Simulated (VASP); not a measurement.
Here is a VASP 6.6.1 calculation.

Contents of INCAR:

```
SYSTEM = Si2Sn
ALGO = Normal ; EDIFF = 1E-6
ENCUT = 500 ; GGA = PE
GGA_COMPAT = .False. ; ISIF = 2
ISMEAR = 0 ; LASPH = .True.
LCHARG = .False. ; LREAL = .False.
LWAVE = .False. ; NBANDS = 31
NELM = 120 ; PREC = Accurate
SIGMA = 0.2
```

Contents of KPOINTS:

```
k-points
0
Gamma
  4 4 4
  0 0 0
```

File POSCAR:

```
Si2Sn
1.0
   -3.2322780429      3.2322780429      3.0862975939
    3.2322780429     -3.2322780429      3.0862975939
    3.2322780429      3.2322780429     -3.0862975939
Si Sn
4 2
Direct
    0.6291220029      0.8708779971      0.5000000000
    0.8708779971      0.3708779971      0.2417559942
    0.3708779971      0.1291220029      0.5000000000
    0.1291220029      0.6291220029      0.7582440058
    0.2500000000      0.2500000000      0.0000000000
    0.7500000000      0.7500000000      0.0000000000
```

Potentials or basis: VASP PAW PBE potentials, release 64 (Si, Sn_d).

Run with:

```bash
$ cat potpaw_PBE.64/Si/POTCAR potpaw_PBE.64/Sn_d/POTCAR > POTCAR
$ mpirun -np 1 vasp_std > vasp.out
```

**Question.** What does it give for the band gap on the k mesh?

**Answer.** Zero (bands 22 and 23 overlap by 3.39 eV).

**Question.** Predict the pressure.

**Answer.** 0.0 GPa.

**Question.** Predict the largest force.

**Answer.** 0.012 eV/Å.

Stress tensor (GPa, compression positive):
```
-0.09  0.00  0.00
 0.00 -0.09  0.00
 0.00  0.00  0.12
```

Caveat: spin-orbit coupling is left out, which moves the levels of the heavy elements.

The PBE single point behind this (6 atoms in its input) took 46 s of wall time on one MPI rank of Intel Xeon 8481C. The host was shared with other jobs, which can slow a run.
